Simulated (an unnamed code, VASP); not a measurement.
# TiB2 in VASP and in the unnamed code

```
Ti B
1.0
     2.99493    0.00000    0.00000
    -1.49747    2.59369    0.00000
     0.00000    0.00000    3.15727
Ti B
1 2
Direct
  0.00000 0.00000 0.00000
  0.33333 0.66667 0.50000
  0.66667 0.33333 0.50000
```

Alike in both runs: task relaxation of cell and atoms; functional LDA; k mesh 18 × 18 × 14; occupations gaussian, width 0.1 eV; no spin polarisation.

```csv
,VASP,unnamed code
version,VASP 6.6.1,unnamed code
potentials or method,"VASP PAW LDA potentials, release 64 (Ti_sv, B), cutoff 600 eV","scalar-relativistic, plane waves, PAW"
valence electrons in the cell,18,18
```

```csv
,VASP,unnamed code,unnamed code less VASP
"gap on the k mesh at the Fermi level, each at its own relaxed structure (eV)",none,none,-
relaxed volume (Å³/atom),8.19,8.18,-0.014
relaxed cell length with the largest relative difference (Å),3.162,3.160,-0.0022
```

LDA's correlation is that of Perdew and Zunger in VASP and of Perdew and Wang (1992) in the unnamed code. A gap of «none» marks a metal or a gap that the smearing closes.

How long it took:

|  | VASP | unnamed code |
| --- | --- | --- |
| wall time | not given | 3.7 s |
| run on | 1 core | 4 threads |
| processor | Intel Xeon Platinum 8559C (Emerald Rapids) | Intel Xeon 6975P-C (Granite Rapids) |
| launch command | `mpirun -np 1 vasp_std > vasp.out` | `dft run input.yaml --threads 4 --pin off --max-ram 10240MiB --backend cpu --events-out ev --progress --plain --runs-dir out` |

Each time is that of a single run on a host shared with other jobs, which can slow it. The unnamed code's time covers its whole relaxation, of 4 steps. The unnamed code was a development build.
